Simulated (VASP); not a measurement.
**Be16C (a cell with a defect): single point with LDA**

Be16C (a cell with a defect):

```xyz
17
Lattice="-2.2900 -3.9664 0.0000 3.4350 -1.9832 0.0000 0.0000 0.0000 7.1769" Properties=species:S:1:pos:R:3 pbc="T T T"
Be    0.0842   -3.9075   -0.0571
Be   -0.1092   -2.5766    1.8527
Be   -0.0035   -3.9234    3.6381
Be    0.0098   -2.6450    5.3375
Be   -1.0349   -2.0420   -0.0589
Be    2.2069   -2.6941    1.8509
Be   -1.1535   -1.9733    3.6333
Be    2.2948   -2.6781    5.3329
Be    1.1400   -2.0786   -0.0571
Be    1.1830   -0.6785    1.9405
Be    1.1103   -1.9943    3.6382
Be    1.1501   -0.6590    5.3359
Be   -0.0378    0.0266   -0.1456
Be    1.1507   -4.5235    1.8508
Be   -0.0039    0.0073    3.6352
Be    1.1810   -4.6072    5.3330
C     2.2897   -1.3174    0.8971
```

```yaml
Program: VASP 6.6.1
Task: single point
Functional: LDA
Potentials_or_basis: VASP PAW LDA potentials, release 64 (Be, C)
Cutoff: 520 eV
k_mesh: 5 × 6 × 4
Occupations: gaussian, width 0.1 eV
Spin: no spin polarisation
```

```
Pressure               : 3.6 GPa
Largest force          : 0.013 eV/Å
Band gap on the k mesh : zero (bands 18 and 19 overlap by 1.08 eV)
```

Forces in eV/Å, atoms in the order of the input:
```
Be  -0.002  0.004  0.004
Be  -0.007  0.004  0.005
Be   0.000 -0.001  0.002
Be   0.003 -0.003  0.011
Be   0.007 -0.004 -0.004
Be   0.002 -0.004 -0.003
Be  -0.005  0.002 -0.011
Be  -0.001  0.000 -0.001
Be  -0.003  0.001  0.004
Be   0.011 -0.006 -0.004
Be   0.000  0.000  0.002
Be  -0.007  0.003  0.005
Be  -0.010  0.006  0.003
Be   0.004  0.000 -0.003
Be   0.006 -0.004 -0.004
Be  -0.001  0.000 -0.001
C    0.001  0.003 -0.006
```

Stress tensor (GPa, compression positive):
```
-0.70  1.68 -2.83
 1.68  1.24  1.63
-2.83  1.63 10.21
```

Levels at points of the mesh, in eV from the Fermi level:
| k point | band 16 | band 17 | band 18 | band 19 | band 20 | band 21 |
| --- | --- | --- | --- | --- | --- | --- |
| (0.00, 0.00, 0.00) | -1.23 | -1.01 | 0.03 | 0.49 | 0.68 | 1.62 |
| (0.00, 0.50, 0.00) | -2.60 | -1.90 | -1.05 | 0.46 | 0.47 | 0.98 |
| (0.00, 0.00, 0.50) | -1.85 | -0.90 | 0.02 | 0.25 | 0.76 | 1.84 |
| (0.00, 0.50, 0.50) | -3.32 | -1.65 | -0.70 | 0.99 | 1.05 | 2.17 |

Run time: 2.8 min on 1 thread of Intel(R) Xeon(R) 6975P-C (Granite Rapids) (shared host), peak memory 0.28 GiB.
